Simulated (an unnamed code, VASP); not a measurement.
One calculation of Os, two programs

```
Os
1.0
     3.87627    0.00000    0.00000
    -1.93814    3.35695    0.00000
     0.00000    0.00000    6.59808
Os
4
Direct
  0.33333 0.66667 0.43692
  0.66667 0.33333 0.93692
  0.66667 0.33333 0.56308
  0.33333 0.66667 0.06308
```

Alike in both runs: task relaxation of cell and atoms; functional PBE; k mesh 12 × 12 × 6; occupations gaussian, width 0.1 eV; no spin polarisation.

|  | VASP | unnamed code |
| --- | --- | --- |
| version | VASP 6.6.1 | unnamed code |
| potentials or method | VASP PAW PBE potentials, release 64 (Os) | scalar-relativistic, plane waves, PAW |
| plane-wave cutoff (eV) | 600 | 420 |
| valence electrons in the cell | 32 | 64 |

|  | VASP | unnamed code | unnamed code less VASP |
| --- | --- | --- | --- |
| gap on the k mesh at the Fermi level, each at its own relaxed structure (eV) | none | none | - |
| relaxed volume (Å³/atom) | 21.33 | 21.45 | +0.117 |
| relaxed length of the cell vector where the two differ most in proportion (Å) | 3.826 | 3.836 | +0.0099 |

A gap of «none» marks a metal or a gap that the smearing closes. VASP's potentials hold 32 valence electrons a cell and the unnamed code's 64, so a difference there can come from the potentials and not from the codes.

Neither program's run includes spin-orbit coupling.
